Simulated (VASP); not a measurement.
# TiN (Fm-3m) in VASP: single point with PBE

Aim: the single point of TiN with PBE.

Everything below comes from runs of VASP 6.6.1. Logs are shortened: lines on timing, memory, paths and dates and some standing lists are left out, and cuts for length are marked.

**1. The cell of the first run**

It takes space group Fm-3m (No. 225, cubic). Conventional cell: a = 4.247 Å, b = 4.247 Å, c = 4.247 Å, α = 90.00°, β = 90.00°, γ = 90.00°. Ti (site symmetry m-3m) has 6 N at 2.12 Å within 2.8 Å. Within 2.8 Å of N (site symmetry m-3m) lie 6 Ti at 2.12 Å.

**2. Single point, PBE**

Input file INCAR:

```
SYSTEM = TiN
PREC     = Accurate       ! precision mode
ENCUT    = 600            ! plane-wave cutoff, eV
EDIFF    = 1E-6           ! SCF threshold, eV
ISMEAR   = 0              ! smearing method
SIGMA    = 0.1            ! smearing width, eV
LREAL    = .False.        ! projectors in reciprocal space
LASPH    = .True.         ! aspherical terms in the spheres
NELM     = 120            ! most SCF steps
ALGO     = Normal         ! electronic algorithm
ISIF     = 2              ! what is computed and relaxed
LWAVE    = .False.        ! write WAVECAR
LCHARG   = .True.         ! write CHGCAR
GGA      = PE             ! functional
LELF     = .True.         ! ELF
LVHAR    = .True.       
NBANDS   = 16             ! bands
GGA_COMPAT= .False.
```

Input file KPOINTS:

```
regular mesh
0
Gamma
  18 18 18
  0 0 0
```

Input file POSCAR:

```
TiN
1.0
    0.0000000000      2.1233522790      2.1233522790
    2.1233522790      0.0000000000      2.1233522790
    2.1233522790      2.1233522790      0.0000000000
Ti N
1 1
Direct
    0.0000000000      0.0000000000      0.0000000000
    0.5000000000      0.5000000000      0.5000000000
```

Potentials or basis: VASP PAW PBE potentials, release 64 (Ti_sv, N).

Run with:

```console
cat potpaw_PBE.64/Ti_sv/POTCAR potpaw_PBE.64/N/POTCAR > POTCAR
mpirun -np 1 vasp_std > vasp.out
```

OUTCAR:

```text
SYSTEM = TiN
   PREC = Accurate
   ENCUT = 600
   EDIFF = 1E-6
   ISMEAR = 0
   LREAL = .False.
   LASPH = .True.
   NELM = 120
   ISIF = 2
   GGA = PE

 ion  position               nearest neighbor table
   1  0.000  0.000  0.000-   2 2.12   2 2.12   2 2.12   2 2.12   2 2.12   2 2.12
   2  0.500  0.500  0.500-   1 2.12   1 2.12   1 2.12   1 2.12   1 2.12   1 2.12

  LATTYP: Found a face centered cubic cell.
 ALAT       =     4.2467045580

  Lattice vectors:

 A1 = (   0.0000000000,   2.1233522790,   2.1233522790)
 A2 = (   2.1233522790,   0.0000000000,   2.1233522790)
 A3 = (   2.1233522790,   2.1233522790,   0.0000000000)

Analysis of symmetry for initial positions (statically):
=====================================================================
 Subroutine PRICEL returns:
 Original cell was already a primitive cell.

 Routine SETGRP: Setting up the symmetry group for a
 face centered cubic supercell.

 Subroutine GETGRP returns: Found 48 space group operations
 (whereof 48 operations were pure point group operations)
 out of a pool of 48 trial point group operations.

The static configuration has the point symmetry O_h .

Analysis of symmetry for dynamics (positions and initial velocities):
=====================================================================
 Subroutine PRICEL returns:
 Original cell was already a primitive cell.

 Routine SETGRP: Setting up the symmetry group for a
 face centered cubic supercell.

 Subroutine GETGRP returns: Found 48 space group operations
 (whereof 48 operations were pure point group operations)
 out of a pool of 48 trial point group operations.

The dynamic configuration has the point symmetry O_h .

 Subroutine INISYM returns: Found 48 space group operations
 (whereof 48 operations are pure point group operations),
 and found     1 'primitive' translations

----------------------------------------------------------------------------------------

                                     Primitive cell

  volume of cell :      19.1468

  direct lattice vectors                    reciprocal lattice vectors
     0.000000000  2.123352279  2.123352279    -0.235476706  0.235476706  0.235476706
     2.123352279  0.000000000  2.123352279     0.235476706 -0.235476706  0.235476706
     2.123352279  2.123352279  0.000000000     0.235476706  0.235476706 -0.235476706

  length of vectors
     3.002873591  3.002873591  3.002873591     0.407857619  0.407857619  0.407857619

  position of ions in fractional coordinates (direct lattice)
     0.000000000  0.000000000  0.000000000
     0.500000000  0.500000000  0.500000000

  ion indices of the primitive-cell ions
   primitive index   ion index
                 1           1
                 2           2

----------------------------------------------------------------------------------------

 KPOINTS: regular mesh

Automatic generation of k-mesh.
 Grid dimensions read from file:
 generate k-points for:   18   18   18

 Generating k-lattice:

  Cartesian coordinates                     Fractional coordinates (reciprocal lattice)
    -0.013082039  0.013082039  0.013082039     0.055555556  0.000000000  0.000000000
     0.013082039 -0.013082039  0.013082039     0.000000000  0.055555556  0.000000000
     0.013082039  0.013082039 -0.013082039     0.000000000  0.000000000  0.055555556

  Length of vectors
     0.022658757  0.022658757  0.022658757

  Shift w.r.t. Gamma in fractional coordinates (k-lattice)
     0.000000000  0.000000000  0.000000000

 Subroutine IBZKPT returns following result:
 ===========================================

 Found    195 irreducible k-points:

 Following reciprocal coordinates:
            Coordinates               Weight
  0.000000  0.000000  0.000000      1.000000
  0.055556  0.000000  0.000000      8.000000
  0.111111  0.000000  0.000000      8.000000
  0.166667  0.000000  0.000000      8.000000
  0.222222  0.000000  0.000000      8.000000
  0.277778  0.000000  0.000000      8.000000
[... 16 lines left out ...]
 -0.277778  0.055556  0.000000     24.000000
 -0.222222  0.055556  0.000000     24.000000
 [... further k-points ...]
   k-points           NKPTS =    195   k-points in BZ     NKDIM =    195   number of bands    NBANDS=     16
   number of dos      NEDOS =    301   number of ions     NIONS =      2
   total plane-waves  NPLWV =  13824
   dimension x,y,z NGX =    24 NGY =   24 NGZ =   24
   dimension x,y,z NGXF=    48 NGYF=   48 NGZF=   48
   ions per type =               1   1
   NGX,Y,Z   is equivalent  to a cutoff of  13.29, 13.29, 13.29 a.u.
   NGXF,Y,Z  is equivalent  to a cutoff of  26.57, 26.57, 26.57 a.u.
 SYSTEM =  TiN
   PREC   = accura    normal or accurate (medium, high low for compatibility)
   ISTART =      0    job   : 0-new  1-cont  2-samecut
   ICHARG =      2    charge: 1-file 2-atom 10-const
   ISPIN  =      1    spin polarized calculation?
   LNONCOLLINEAR =      F non collinear calculations
   LSORBIT =      F    spin-orbit coupling
   LASPH  =      T    aspherical Exc in radial PAW
   ENCUT  =  600.0 eV  44.10 Ry    6.64 a.u.   6.00  6.00  6.00*2*pi/ulx,y,z
   NELM   =    120;   NELMIN=  2; NELMDL= -5     # of ELM steps
   EDIFF  = 0.1E-05   stopping-criterion for ELM
   LREAL  =      F    real-space projection
   EDIFFG = 0.1E-04   stopping-criterion for IOM
   NSW    =      0    number of steps for IOM
   IBRION =     -1    ionic relax: 0-MD 1-quasi-New 2-CG
   NFREE  =      0    steps in history (QN), initial steepest desc. (CG)
   ISIF   =      2    stress and relaxation
   ISYM   =      2    0-nonsym 1-usesym 2-fastsym
   POTIM  = 0.5000    time-step for ionic-motion
   TEBEG  =    0.0;   TEEND  =   0.0 temperature during run
   PSTRESS=    0.0 pullay stress
   NELECT =      17.0000    total number of electrons
   NUPDOWN=      -1.0000    fix difference up-down
   EMIN   =  10.00;   EMAX   =-10.00  energy-range for DOS
   EFERMI =   0.00;   METHOD = LEGACY
   ISMEAR =     0;   SIGMA  =   0.10  broadening in eV -4-tet -1-fermi 0-gaus
   EFERMI_NEDOS =   21; number of points for ismear=-14 and -15
   IALGO  =     38    algorithm
   IMIX   =      4    mixing-type and parameters
     AMIX     =   0.40;   BMIX     =  1.00
     AMIX_MAG =   1.60;   BMIX_MAG =  1.00
  volume/ion in A,a.u.               =       9.57        64.60
  Fermi-wavevector in a.u.,A,eV,Ry     =   1.573472  2.973431 33.685507  2.475815
  Thomas-Fermi vector in A             =   2.674751
   LORBIT       =      0    0 simple, 1 ext, 2 COOP (PROOUT), +10 PAW based schemes
   GGA     = PE    functional components
   LHFCALC =     F    Hartree Fock is set to
   AEXX    =    0.0000 exact exchange contribution
   IVDW    =     0    specifies the selected vdW correction
   LEPSILON=     F    determine dielectric tensor
   LRPA    =     F    only Hartree local field effects (RPA)
 non-spin polarized calculation
 Gauss-broadening in eV      SIGMA  =   0.10
  energy-cutoff  :      600.00
  volume of cell :       19.15
 maximum number of plane-waves:       650
   NGX = 11   NGY = 11   NGZ = 11

 number of electron      17.0000002 magnetization

 Free energy of the ion-electron system (eV)
  ---------------------------------------------------
  ext. energy  EPLUGINS =         0.00000000
  ---------------------------------------------------
  free energy    TOTEN  =       -19.63989885 eV

  energy without entropy =      -19.63562235  energy(sigma->0) =      -19.63776060

 E-fermi :  11.4023     XC(G=0): -13.0005

 val. band max:       11.3716078713   @ k =  -0.1667   0.1111   0.0000
 cond. band min:      11.4069216756   @ k =   0.1111   0.0556   0.0000
 fundamental gap:      0.0353138043
 Fermi energy:        11.4023445729

 k-point     1 :       0.0000    0.0000    0.0000
  band No.  band energies     occupation
      1     -46.4746      2.00000
      2     -22.4572      2.00000
      3     -22.4572      2.00000
      4     -22.4572      2.00000
      5      -5.6798      2.00000
      6       9.3613      2.00000
[... 8 lines left out ...]
     15      24.5642      0.00000
     16      31.0957      0.00000

 k-point     2 :       0.0556    0.0000    0.0000
  band No.  band energies     occupation
      1     -46.4718      2.00000
      2     -22.4774      2.00000
      3     -22.4589      2.00000
      4     -22.4589      2.00000
      5      -5.6198      2.00000
      6       8.9982      2.00000
[... 8 lines left out ...]
     15      24.6109      0.00000
     16      31.0119      0.00000

 k-point     3 :       0.1111    0.0000    0.0000
  band No.  band energies     occupation
      1     -46.4636      2.00000
      2     -22.5349      2.00000
      3     -22.4638      2.00000
      4     -22.4638      2.00000
      5      -5.4446      2.00000
      6       8.2177      2.00000
[... 8 lines left out ...]
     15      24.6791      0.00000
     16      30.7388      0.00000

 k-point     4 :       0.1667    0.0000    0.0000
  band No.  band energies     occupation
      1     -46.4510      2.00000
      2     -22.6220      2.00000
      3     -22.4711      2.00000
      4     -22.4711      2.00000
      5      -5.1676      2.00000
      6       7.2921      2.00000
[... 8 lines left out ...]
     15      24.6160      0.00000
     16      30.1911      0.00000
[... 324 lines left out ...]
 k-point    22 :      -0.3333    0.0556    0.0000
  band No.  band energies     occupation
      1     -46.3973      2.00000
      2     -22.9643      2.00000
      3     -22.5222      2.00000
      4     -22.4958      2.00000
      5      -3.8478      2.00000
      6       4.3761      2.00000
[... 8 lines left out ...]
     15      24.3433      0.00000
     16      26.8314      0.00000

 k-point    23 :      -0.2778    0.0556    0.0000
  band No.  band energies     occupation
      1     -46.4119      2.00000
      2     -22.8707      2.00000
      3     -22.5147      2.00000
      4     -22.4854      2.00000
      5      -4.2443      2.00000
      6       5.1083      2.00000
[... 8 lines left out ...]
     15      24.1834      0.00000
     16      27.5969      0.00000

 k-point    24 :      -0.2222    0.0556    0.0000
  band No.  band energies     occupation
      1     -46.4281      2.00000
      2     -22.7652      2.00000
      3     -22.5047      2.00000
      4     -22.4754      2.00000
      5      -4.6481      2.00000
      6       5.9460      2.00000
[... 8 lines left out ...]
     15      24.3129      0.00000
     16      28.4201      0.00000

 [... further k-points ...]

------------------------ aborting loop because EDIFF is reached ----------------------------------------

  FORCE on cell =-STRESS in cart. coord.  units (eV):
  Direction    XX          YY          ZZ          XY          YZ          ZX
  --------------------------------------------------------------------------------------
  -------------------------------------------------------------------------------------
  Total        0.0433810      0.0433810      0.0433810     -0.0000000     -0.0000000      0.0000000
  in kB        3.6300604      3.6300604      3.6300604     -0.0000000     -0.0000000      0.0000000
  external PRESSURE =       3.6300604 kB  Pullay stress =       0.0000000 kB

 VOLUME and BASIS-vectors are now :
 -----------------------------------------------------------------------------
  energy-cutoff  :      600.00
  volume of cell :       19.15
      direct lattice vectors                 reciprocal lattice vectors
     0.000000000  2.123352279  2.123352279    -0.235476706  0.235476706  0.235476706
     2.123352279  0.000000000  2.123352279     0.235476706 -0.235476706  0.235476706
     2.123352279  2.123352279  0.000000000     0.235476706  0.235476706 -0.235476706

 POSITION                                       TOTAL-FORCE (eV/Angst)
 -----------------------------------------------------------------------------------
      0.00000      0.00000      0.00000        -0.000000     -0.000000      0.000000
      2.12335      2.12335      2.12335         0.000000      0.000000      0.000000
 -----------------------------------------------------------------------------------
    total drift:                                0.000000     -0.000000     -0.000000

  FREE ENERGIE OF THE ION-ELECTRON SYSTEM (eV)
  ---------------------------------------------------
  free  energy   TOTEN  =       -19.6398988458 eV

  energy  without entropy=      -19.6356223530  energy(sigma->0) =      -19.63776060
```

Run time: 34 s. Hardware: 1 thread of Intel Xeon 8481C, shared host; peak memory 0.19 GiB.

Results:

| Property | Result |
| --- | --- |
| Free energy | -19.6399 eV |
| Pressure | 0.4 GPa |
| Band gap on the k mesh | zero (an odd number of electrons rules out a gap without spin polarisation) |

Caveat: an odd number of electrons without spin polarisation forces a metal; a magnetic or distorted state may lie lower.

The gap in the log of VASP goes by the Fermi energy; the results here count the filled bands.